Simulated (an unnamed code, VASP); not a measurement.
## BeB2N: VASP beside the unnamed code

Contents of INCAR:

```
PREC     = Accurate       # precision mode
ENCUT    = 600            # plane-wave cutoff, eV
EDIFF    = 1E-6           # SCF threshold, eV
ISMEAR   = 0              # smearing method
SIGMA    = 0.1            # smearing width, eV
LREAL    = F              # projectors in reciprocal space
LASPH    = T              # aspherical terms in the spheres
NELM     = 80             # most SCF steps
ALGO     = Normal         # electronic algorithm
ISIF     = 3              # what is computed and relaxed
LWAVE    = F              # write WAVECAR
LCHARG   = F              # write CHGCAR
GGA      = PE             # functional
IBRION   = 2              # ionic algorithm
NSW      = 90             # ionic steps
EDIFFG   = -0.04          # ionic threshold
```

Contents of KPOINTS:

```
regular mesh
0
Gamma
  8 8 4
```

The input POSCAR:

```
BeB2N
1.0
    1.8999719500     -1.5224041700      0.0000000000
    1.8999719500      1.5224041700      0.0000000000
   -1.1428017700      0.0000000000      5.4551644100
Be B N
1 2 1
Direct
    0.0000000000      0.0000000000      0.0000000000
    0.0000000000      0.5000000000      0.5000000000
    0.5000000000      0.0000000000      0.5000000000
    0.5000000000      0.5000000000      0.5000000000
```

Input for the unnamed code:

```yaml
crystal:
  lattice:
    - [1.89997195, -1.52240417, 0.0]
    - [1.89997195, 1.52240417, 0.0]
    - [-1.14280177, 0.0, 5.45516441]
  atoms:
    - { symbol: Be, position: [0.0, 0.0, 0.0] }
    - { symbol: B, position: [0.0, 0.5, 0.5] }
    - { symbol: B, position: [0.5, 0.0, 0.5] }
    - { symbol: "N", position: [0.5, 0.5, 0.5] }
basis:
  ecutwfc: 420
kpoints:
  mp_grid: { grid: [8, 8, 4] }
hamiltonian:
  xc: pbe
scf:
  occupations: { method: gaussian, width: 0.1 }
  lower_state_search: "off"
output:
  forces: true
  stress: true
  eigenvalues: true
relax:
  adjacent_minimum: "off"
  f_tol: 0.04
  max_steps: 70
  cell: { stress_tol: 0.4 }
```

Alike in both runs: task relaxation of cell and atoms; functional PBE; k mesh 8 × 8 × 4; occupations gaussian, width 0.1 eV; no spin polarisation.

```csv
,VASP,unnamed code
version,VASP 6.6.1,unnamed code
potentials or method,"VASP PAW PBE potentials, release 64 (Be, B, N), cutoff 600 eV","scalar-relativistic, plane waves, PAW"
valence electrons in the cell,13,13
```

The unnamed code gave:

```
gap on the k mesh at the Fermi level, each at its own relaxed structure (eV) : none
relaxed volume (Å³/atom)                                                     : 7.47
relaxed cell length with the largest relative difference (Å)                 : 3.898
```

Task: What did VASP give for the same quantities?

Result: gap on the k mesh at the Fermi level, each at its own relaxed structure (eV): none; relaxed volume (Å³/atom): 6.82; relaxed cell length with the largest relative difference (Å): 3.350.

A gap of «none» marks a metal or a gap that the smearing closes. One of these differences is far larger than is usual between the two programs; its cause wasn't traced.

Cost of the runs:

|  | VASP | unnamed code |
| --- | --- | --- |
| wall time | not given | 171 s |
| run on | 1 core | 1 thread |
| processor | AMD EPYC 7R13 | Intel Xeon at 2.5 GHz (Skylake/Cascade Lake) |
| launch command | `mpirun -np 1 vasp_std > vasp.out` | `dft run input.yaml --threads 1 --pin off --max-ram 2560MiB --backend cpu --events-out ev --progress --plain --runs-dir out` |

Each run was timed once on a shared host, so it is rough. The unnamed code's time covers its whole relaxation, of 40 steps. The unnamed code was a development build. These times show the scale of the cost.
